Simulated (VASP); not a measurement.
# Ga4CN4 in VASP: a series of runs

Runs on Ga4CN4. Level: PBE. Tasks: relaxation of the atoms, single point.

Program: VASP 6.6.1. These are calculated values, not measurements. Logs are shortened: lines on timing, memory, paths and dates and some standing lists are left out, and cuts for length are marked.

### Step 1. The cell of the first run

The cell holds a slab with vacuum, 9 atoms: a = 3.219 Å, b = 5.243 Å, c = 19.191 Å, α = 90.00°, β = 90.00°, γ = 90.00°.

### Step 2. Relaxation of the atoms, PBE, collinear spin

INCAR reads:

```
SYSTEM = Ga4CN4
ALGO = Normal ; DIPOL = 0.5 0.5 0.326
EDIFF = 1E-6 ; EDIFFG = -0.025
ENCUT = 520 ; GGA = PE
IBRION = 2 ; IDIPOL = 3
ISIF = 2 ; ISMEAR = 0
ISPIN = 2 ; KPAR = 8
LASPH = .True. ; LCHARG = .False.
LDIPOL = .True. ; LORBIT = 11
LREAL = .False. ; LWAVE = .False.
MAGMOM = 0 0 0 0 0 0 0 0 2 ; NELM = 150
NSW = 36 ; PREC = Accurate
SIGMA = 0.05
```

KPOINTS reads:

```
k-points
0
Gamma
  8 5 1
  0 0 0
```

POSCAR reads:

```
Ga4CN4
1.0
    3.2186527183      0.0000000000      0.0000000000
    0.0000000000      5.2434880756      0.0000000000
    0.0000000000      0.0000000000     19.1910778357
Ga N C
4 4 1
Selective dynamics
Direct
    0.0000000000      0.0008659247      0.2084301900  F F F
    0.5000000000      0.5008659247      0.2568456576  F F F
    0.5000000000      0.9918618151      0.3610150165  F F F
    0.0000000000      0.4623164221      0.3897090822  F F F
    0.0000000000      0.6241340753      0.2084301900  F F F
    0.5000000000      0.1241340753      0.2568456576  F F F
    0.5000000000      0.6214454689      0.3602829978  F F F
    0.0000000000      0.1155219640      0.4007632037  F F F
    0.1666666667      0.6155219640      0.4914725480  F F T
```

Potentials or basis: VASP PAW PBE potentials, release 64 (Ga_d, N, C).

Run with:

```
$ cat potpaw_PBE.64/Ga_d/POTCAR potpaw_PBE.64/N/POTCAR potpaw_PBE.64/C/POTCAR > POTCAR
$ mpirun -np 8 vasp_std > vasp.out
```

OUTCAR:

```text
SYSTEM = Ga4CN4
   EDIFF = 1E-6
   EDIFFG = -0.025
   ENCUT = 520
   GGA = PE
   IBRION = 2
   ISIF = 2
   ISMEAR = 0
   ISPIN = 2
   LASPH = .True.
   LORBIT = 11
   LREAL = .False.
   NELM = 150
   NSW = 36
   PREC = Accurate

 ion  position               nearest neighbor table
   1  0.000  0.001  0.208-   6 1.97   6 1.97   5 1.98
   2  0.500  0.501  0.257-   5 1.97   5 1.97   6 1.98   7 2.08
   3  0.500  0.992  0.361-   8 1.90   8 1.90   7 1.94   6 2.12
   4  0.000  0.462  0.390-   8 1.83   7 1.90   7 1.90   9 2.18
   5  0.000  0.624  0.208-   2 1.97   2 1.97   1 1.98
   6  0.500  0.124  0.257-   1 1.97   1 1.97   2 1.98   3 2.12
   7  0.500  0.621  0.360-   4 1.90   4 1.90   3 1.94   2 2.08
   8  0.000  0.116  0.401-   4 1.83   3 1.90   3 1.90
   9  0.167  0.616  0.491-   4 2.18

  LATTYP: Found a simple orthorhombic cell.
 ALAT       =     3.2186527183
 B/A-ratio  =     1.6290940758
 C/A-ratio  =     5.9624568151

  Lattice vectors:

 A1 = (   3.2186527183,   0.0000000000,   0.0000000000)
 A2 = (   0.0000000000,   5.2434880756,   0.0000000000)
 A3 = (   0.0000000000,   0.0000000000,  19.1910778357)

Analysis of symmetry for initial positions (statically):
=====================================================================
 Subroutine PRICEL returns:
 Original cell was already a primitive cell.

 Routine SETGRP: Setting up the symmetry group for a
 simple orthorhombic supercell.

 Subroutine GETGRP returns: Found  1 space group operations
 (whereof  1 operations were pure point group operations)
 out of a pool of  8 trial point group operations.

The static configuration has the point symmetry C_1 .

Analysis of symmetry for dynamics (positions and initial velocities):
=====================================================================
 Subroutine PRICEL returns:
 Original cell was already a primitive cell.

 Routine SETGRP: Setting up the symmetry group for a
 simple orthorhombic supercell.

 Subroutine GETGRP returns: Found  1 space group operations
 (whereof  1 operations were pure point group operations)
 out of a pool of  8 trial point group operations.

The dynamic configuration has the point symmetry C_1 .

Analysis of constrained symmetry for selective dynamics:
=====================================================================
 Subroutine PRICEL returns:
 Original cell was already a primitive cell.

 Routine SETGRP: Setting up the symmetry group for a
 simple orthorhombic supercell.

 Subroutine GETGRP returns: Found  1 space group operations
 (whereof  1 operations were pure point group operations)
 out of a pool of  8 trial point group operations.

The constrained configuration has the point symmetry C_1 .

Analysis of structural, dynamic, and magnetic symmetry:
=====================================================================
 Subroutine PRICEL returns:
 Original cell was already a primitive cell.

 Routine SETGRP: Setting up the symmetry group for a
 simple orthorhombic supercell.

 Subroutine GETGRP returns: Found  1 space group operations
 (whereof  1 operations were pure point group operations)
 out of a pool of  8 trial point group operations.

The overall configuration has the point symmetry C_1 .

 Subroutine INISYM returns: Found  1 space group operations
 (whereof  1 operations are pure point group operations),
 and found     1 'primitive' translations

----------------------------------------------------------------------------------------

                                     Primitive cell

  volume of cell :     323.8872

  direct lattice vectors                    reciprocal lattice vectors
     3.218652718  0.000000000  0.000000000     0.310689002  0.000000000  0.000000000
     0.000000000  5.243488076  0.000000000     0.000000000  0.190712744  0.000000000
     0.000000000  0.000000000 19.191077836     0.000000000  0.000000000  0.052107548

  length of vectors
     3.218652718  5.243488076 19.191077836     0.310689002  0.190712744  0.052107548
[... 84 lines left out ...]
   ICHARG =      2    charge: 1-file 2-atom 10-const
   ISPIN  =      2    spin polarized calculation?
   LNONCOLLINEAR =      F non collinear calculations
   LSORBIT =      F    spin-orbit coupling
   LASPH  =      T    aspherical Exc in radial PAW
   ENCUT  =  520.0 eV  38.22 Ry    6.18 a.u.   5.98  9.75 35.68*2*pi/ulx,y,z
   NELM   =    150;   NELMIN=  2; NELMDL= -5     # of ELM steps
   EDIFF  = 0.1E-05   stopping-criterion for ELM
   LREAL  =      F    real-space projection
   EDIFFG = -.3E-01   stopping-criterion for IOM
   NSW    =     36    number of steps for IOM
   IBRION =      2    ionic relax: 0-MD 1-quasi-New 2-CG
   NFREE  =      1    steps in history (QN), initial steepest desc. (CG)
   ISIF   =      2    stress and relaxation
   ISYM   =      2    0-nonsym 1-usesym 2-fastsym
   POTIM  = 0.5000    time-step for ionic-motion
   TEBEG  =    0.0;   TEEND  =   0.0 temperature during run
   PSTRESS=    0.0 pullay stress
   NELECT =      76.0000    total number of electrons
   NUPDOWN=      -1.0000    fix difference up-down
   EMIN   =  10.00;   EMAX   =-10.00  energy-range for DOS
   EFERMI =   0.00;   METHOD = LEGACY
   ISMEAR =     0;   SIGMA  =   0.05  broadening in eV -4-tet -1-fermi 0-gaus
   EFERMI_NEDOS =   21; number of points for ismear=-14 and -15
   IALGO  =     38    algorithm
   IMIX   =      4    mixing-type and parameters
     AMIX     =   0.40;   BMIX     =  1.00
     AMIX_MAG =   1.60;   BMIX_MAG =  1.00
  volume/ion in A,a.u.               =      35.99       242.86
  Fermi-wavevector in a.u.,A,eV,Ry     =   1.009752  1.908155 13.872491  1.019599
  Thomas-Fermi vector in A             =   2.142700
   LORBIT       =     11    0 simple, 1 ext, 2 COOP (PROOUT), +10 PAW based schemes
   GGA     = PE    functional components
   LHFCALC =     F    Hartree Fock is set to
   AEXX    =    0.0000 exact exchange contribution
   IVDW    =     0    specifies the selected vdW correction
   LEPSILON=     F    determine dielectric tensor
   LRPA    =     F    only Hartree local field effects (RPA)
 conjugate gradient relaxation of ions
 spin polarized calculation
 Gauss-broadening in eV      SIGMA  =   0.05
  energy-cutoff  :      520.00
  volume of cell :      323.89
 maximum number of plane-waves:      8776
 NGX is ok and might be reduce to    24

 dipolmoment           0.000000      0.000000     -0.025688 electrons x Angstroem

--------------------------------------- Ionic step        1  -------------------------------------------

 number of electron      75.9999999 magnetization       1.9999507

 Free energy of the ion-electron system (eV)
  ---------------------------------------------------
  ext. energy  EPLUGINS =         0.00000000
  ---------------------------------------------------
  free energy    TOTEN  =       -47.39327532 eV

  energy without entropy =      -47.39095508  energy(sigma->0) =      -47.39211520

------------------------ aborting loop because EDIFF is reached ----------------------------------------

  FORCE on cell =-STRESS in cart. coord.  units (eV):
  Direction    XX          YY          ZZ          XY          YZ          ZX
  --------------------------------------------------------------------------------------
  -------------------------------------------------------------------------------------
  Total        0.9690262      0.2246713     -2.3008667      0.3730821      0.9700290     -0.3555710
  in kB        4.7934956      1.1113846    -11.3817299      1.8455307      4.7984559     -1.7589081
  external PRESSURE =      -1.8256166 kB  Pullay stress =       0.0000000 kB
[... 116 lines left out ...]
--------------------------------------- Ionic step        4  -------------------------------------------

 number of electron      75.9999999 magnetization       2.0000000

 dipolmoment           0.000000      0.000000      0.117395 electrons x Angstroem

 Free energy of the ion-electron system (eV)
  ---------------------------------------------------
  ext. energy  EPLUGINS =         0.00000000
  ---------------------------------------------------
  free energy    TOTEN  =       -47.39373915 eV

  energy without entropy =      -47.39169815  energy(sigma->0) =      -47.39271865

 E-fermi :  -2.1170     XC(G=0):  -4.5628

 val. band max:       -2.1620963822   @ k =   0.2500   0.4000   0.0000
 cond. band min:      -2.0793604451   @ k =   0.3750   0.4000   0.0000
 fundamental gap:      0.0827359372
 Fermi energy:        -2.1170428700

 spin component 1

 k-point     1 :       0.0000    0.0000    0.0000
  band No.  band energies     occupation
      1     -18.1677      1.00000
      2     -17.5815      1.00000
      3     -17.2550      1.00000
      4     -16.8604      1.00000
      5     -16.3716      1.00000
      6     -16.2795      1.00000
[... 1018 lines left out ...]
     45       3.5259      0.00000
     46       4.8036      0.00000
 Fermi energy:        -2.1170428700

 spin component 2

 k-point     1 :       0.0000    0.0000    0.0000
  band No.  band energies     occupation
      1     -18.1034      1.00000
      2     -17.5724      1.00000
      3     -17.2243      1.00000
      4     -16.8647      1.00000
      5     -16.3703      1.00000
      6     -16.2782      1.00000
[... 1018 lines left out ...]
     45       3.6428      0.00000
     46       4.8371      0.00000

------------------------ aborting loop because EDIFF is reached ----------------------------------------

 vacuum level on the upper side and lower side of the slab       (xc-potential included)         0.555        -0.661

  FORCE on cell =-STRESS in cart. coord.  units (eV):
  Direction    XX          YY          ZZ          XY          YZ          ZX
  --------------------------------------------------------------------------------------
  -------------------------------------------------------------------------------------
  Total        1.0656141      0.3271710     -2.1581133      0.4094329      1.0213331     -0.2710764
  in kB        5.2712884      1.6184212    -10.6755694      2.0253475      5.0522431     -1.3409374
  external PRESSURE =      -1.2619533 kB  Pullay stress =       0.0000000 kB
[... 24 lines left out ...]
  FREE ENERGIE OF THE ION-ELECTRON SYSTEM (eV)
  ---------------------------------------------------
  free  energy   TOTEN  =       -47.3937391512 eV

  energy  without entropy=      -47.3916981503  energy(sigma->0) =      -47.39271865

 reached required accuracy - stopping structural energy minimisation

 vacuum level on the upper side and lower side of the slab         4.040         2.791

 total charge

# of ion       s       p       d       tot
------------------------------------------
    1        0.845   0.711  10.085  11.642
    2        0.792   0.821  10.140  11.753
    3        0.794   0.872  10.170  11.836
    4        0.826   0.946  10.189  11.961
    5        1.250   2.368   0.000   3.619
    6        1.250   2.426   0.000   3.676
    7        1.243   2.486   0.000   3.729
    8        1.246   2.458   0.000   3.704
    9        1.024   1.015   0.000   2.039
--------------------------------------------------
tot          9.271  14.103  40.585  63.959

 magnetization (x)

# of ion       s       p       d       tot
------------------------------------------
    1        0.002   0.002  -0.000   0.004
    2        0.002   0.004   0.001   0.007
    3        0.002   0.005   0.002   0.010
    4       -0.002   0.041   0.031   0.069
    5       -0.000  -0.010   0.000  -0.010
    6        0.001   0.001   0.000   0.001
    7        0.007   0.049   0.000   0.056
    8        0.005   0.023   0.000   0.028
    9        0.043   0.876   0.000   0.919
--------------------------------------------------
tot          0.060   0.991   0.033   1.084
```

Wall time 9.5 min (8 MPI ranks of Intel Xeon 6975P-C (Granite Rapids), shared host); peak memory 0.77 GiB.

What came out:

```yaml
Free_energy: -47.3937 eV
Energy_gained_by_relaxing: 0.1 meV/atom
Ionic_steps: 4
Band_gap_on_the_k_mesh: 0.08 eV (least direct gap 0.19 eV)
Net_moment: 2.00 μB per cell
Site_moments: Ga +0.00, +0.01, +0.07 (each value once); N -0.01, +0.00, +0.06, +0.03; C +0.92 μB
Valence_electrons_inside_the_program's_atomic_spheres: Ga 11.64, 11.75, 11.84, 11.96; N 3.62, 3.68, 3.73, 3.70; C 2.04
```

Step by step:
```csv
step,energy change (eV),largest force on free atoms (eV/Å),pressure (GPa)
1,0.0000,0.0518,-0.18
2,-0.0001,0.0452,-0.18
3,-0.0004,0.0254,-0.16
4,-0.0005,0.0162,-0.13
```

Final structure:
```
Ga N C
1.0
     3.21865    0.00000    0.00000
     0.00000    5.24349    0.00000
     0.00000    0.00000   19.19108
Ga N C
4 4 1
Direct
  0.00000 0.00087 0.20843
  0.50000 0.50087 0.25685
  0.50000 0.99186 0.36101
  0.00000 0.46232 0.38971
  0.00000 0.62413 0.20843
  0.50000 0.12413 0.25685
  0.50000 0.62145 0.36028
  0.00000 0.11552 0.40076
  0.16667 0.61552 0.49017
```

Levels at points of the mesh, in eV from the valence-band top:
Spin up:
```csv
k point,band 35,band 36,band 37,band 38,band 39,band 40,band 41,band 42,band 43,band 44
"(0.00, 0.00, 0.00)",-0.89,-0.75,-0.16,-0.14,-0.11,0.77,1.19,3.57,4.53,4.79
"(0.50, 0.00, 0.00)",-1.94,-1.62,-0.72,-0.55,-0.41,0.16,1.99,5.13,5.17,5.69
```
Spin down:
```tsv
k point	band 35	band 36	band 37	band 38	band 39	band 40
(0.00, 0.00, 0.00)	-0.72	-0.47	-0.13	0.63	1.47	1.72
(0.50, 0.00, 0.00)	-1.61	-0.87	-0.59	0.51	1.32	2.03
```

### Step 3. Single point, PBE, collinear spin

INCAR reads:

```
ALGO = Fast ; DIPOL = 0.5 0.5 0.324
EDIFF = 1E-6 ; ENCUT = 520
GGA = PE ; IDIPOL = 3
ISIF = 2 ; ISMEAR = 0
ISPIN = 2 ; KPAR = 4
LASPH = True ; LCHARG = True
LDIPOL = True ; LORBIT = 11
LREAL = False ; LVACPOTAV = True
LVHAR = True ; LWAVE = False
MAGMOM = 0 0 0 0 0 0 0 0 2 ; NBANDS = 52
NELM = 150 ; PREC = Accurate
SIGMA = 0.05
```

KPOINTS reads:

```
k-points
0
Gamma
  8 5 1
```

POSCAR reads:

```
Ga4CN4
1.0
    3.2186527183      0.0000000000      0.0000000000
    0.0000000000      5.2434880756      0.0000000000
    0.0000000000      0.0000000000     19.1910778357
Ga N C
4 4 1
Direct
    0.0000000000      0.0008659247      0.2084301900
    0.5000000000      0.5008659247      0.2568456576
    0.5000000000      0.9918618151      0.3610150165
    0.0000000000      0.4623164221      0.3897090822
    0.0000000000      0.6241340753      0.2084301900
    0.5000000000      0.1241340753      0.2568456576
    0.5000000000      0.6214454689      0.3602829978
    0.0000000000      0.1155219640      0.4007632037
    0.3333333333      0.9488552974      0.4694812205
```

Potentials or basis: VASP PAW PBE potentials, release 64 (Ga_d, N, C).

Run with:

```
$ cat potpaw_PBE.64/Ga_d/POTCAR potpaw_PBE.64/N/POTCAR potpaw_PBE.64/C/POTCAR > POTCAR
$ mpirun -np 4 vasp_std > vasp.out
```

Run time: 5.3 min. Hardware: 4 MPI ranks of Oxide Virtual Turin-like, shared host; peak memory 0.77 GiB.

Results (log left out):

- Free energy: -47.7385 eV
- Largest force: 2.333 eV/Å
- Net moment: 1.95 μB per cell
- Site moments: Ga +0.02, +0.01, +0.07, +0.03; N +0.02, +0.01, +0.05 (each value once); C +0.80 μB
- Valence electrons inside the program's atomic spheres: Ga 11.64, 11.76, 11.89, 11.85; N 3.62, 3.68, 3.73, 3.72; C 2.08

Forces on the atoms (eV/Å):
```
Ga  -0.027 -1.712  1.584
Ga   0.019  0.982 -1.740
Ga   0.446 -0.920 -1.068
Ga   0.136  1.460  0.737
N    0.016  0.497  0.714
N    0.091  0.228 -0.392
N    0.200 -0.770 -0.817
N    1.138 -0.353  0.957
C   -2.019  0.589  0.024
```

Levels at points of the mesh, in eV from the Fermi level:
Spin up:
| k point | band 36 | band 37 | band 38 | band 39 | band 40 | band 41 | band 42 | band 43 |
| --- | --- | --- | --- | --- | --- | --- | --- | --- |
| (0.00, 0.00, 0.00) | -1.51 | -1.05 | -0.65 | -0.26 | -0.06 | 1.68 | 2.61 | 3.61 |
| (0.50, 0.00, 0.00) | -2.84 | -1.47 | -0.25 | -0.01 | 1.01 | 2.22 | 2.62 | 4.22 |
Spin down:
```csv
k point,band 33,band 34,band 35,band 36,band 37,band 38,band 39,band 40,band 41,band 42
"(0.00, 0.00, 0.00)",-2.70,-2.30,-2.09,-1.39,-1.02,-0.13,1.22,1.32,2.37,3.18
"(0.50, 0.00, 0.00)",-3.88,-3.75,-2.84,-2.70,-1.42,1.05,1.61,2.02,2.78,3.13
```

### Step 4. Single point, PBE, collinear spin

INCAR reads:

```
ALGO = Normal
DIPOL = 0.5 0.5 0.327
EDIFF = 1E-7
ENCUT = 520
GGA = PE
IDIPOL = 3
ISIF = 2
ISMEAR = 0
ISPIN = 2
KPAR = 4
LASPH = T
LCHARG = T
LDIPOL = T
LORBIT = 11
LREAL = F
LVACPOTAV = T
LVHAR = T
LWAVE = F
MAGMOM = 0 0 0 0 0 0 0 0 2
NBANDS = 52
NELM = 150
PREC = Accurate
SIGMA = 0.05
```

KPOINTS is that of step 3.

POSCAR: that of step 3 with these lines changed.

```diff
@@ -16,2 +16,2 @@
     0.0000000000      0.1155219640      0.4007632037
-    0.3333333333      0.9488552974      0.4694812205
+    0.1666666667      0.4488552974      0.4973977861
```

Run with:

```
$ cat potpaw_PBE.64/Ga_d/POTCAR potpaw_PBE.64/N/POTCAR potpaw_PBE.64/C/POTCAR > POTCAR
$ mpirun -np 4 vasp_std > vasp.out
```

Wall time 12 min (4 MPI ranks of Oxide Virtual Turin-like, shared host); peak memory 0.79 GiB.

It converged, with:

| Quantity | Value |
| --- | --- |
| Free energy | -47.4995 eV |
| Largest force | 2.488 eV/Å |
| Band gap on the k mesh | 0.16 eV (least direct gap 0.33 eV) |
| Net moment | 2.00 μB per cell |
| Site moments | Ga +0.01, +0.07 (each value once); N +0.02, -0.00, +0.08, -0.02; C +0.91 μB |
| Valence electrons inside the program's atomic spheres | Ga 11.64, 11.76, 11.83, 11.97; N 3.62, 3.68, 3.73, 3.70; C 2.04 |

Forces in eV/Å, atoms in the order of the input:
```
Ga  -0.010 -1.739  1.780
Ga   0.010  1.061 -1.448
Ga  -0.037 -0.473  0.062
Ga  -0.043  1.172  0.760
N    0.012  0.565  0.610
N    0.026  0.255 -0.705
N    0.219  0.048 -1.026
N    0.086 -0.350 -0.050
C   -0.262 -0.540  0.017
```

Levels at points of the mesh, in eV from the valence-band top:
Spin up:
```
           k point  band 35  band 36  band 37  band 38  band 39  band 40  band 41  band 42  band 43  band 44
(0.00, 0.00, 0.00)    -1.31    -1.24    -0.45    -0.41    -0.23     0.44     0.92     3.08     4.20     4.47
(0.50, 0.00, 0.00)    -2.14    -1.93    -1.40    -1.02    -0.78     0.25     1.69     4.75     4.77     5.33
```
Spin down:
```csv
k point,band 34,band 35,band 36,band 37,band 38,band 39,band 40,band 41
"(0.00, 0.00, 0.00)",-1.36,-1.28,-0.74,-0.38,0.23,1.13,1.41,3.09
"(0.50, 0.00, 0.00)",-2.93,-1.87,-1.60,-0.81,0.20,1.25,1.66,1.87
```

### Step 5. Summary

| task | cell | atoms held fixed (from 0) | atoms held along some axes (from 0) | gap on the mesh (eV) | moment (μB) | largest force (eV/Å) |
| --- | --- | --- | --- | --- | --- | --- |
| relaxation of the atoms | atoms relaxed, atomic positions A | [0, 1, 2, 3, 4, 5, 6, 7] | atom 8 along a and b | 0.08 | 2.00 | - |
| single point | as given, atomic positions B | - | - | none | 1.95 | 2.33 |
| single point | as given, atomic positions C | - | - | 0.16 | 2.00 | 2.49 |

Alike in all rows: level PBE; potentials or basis VASP PAW PBE potentials, release 64 (Ga_d, N, C); spin collinear; k mesh 8 × 5 × 1; cutoff (eV) 520; smearing gaussian 0.05 eV.

Absolute energies hang on the potentials; compare differences alone.

The gap in the log of VASP goes by the Fermi energy; the results here count the filled bands.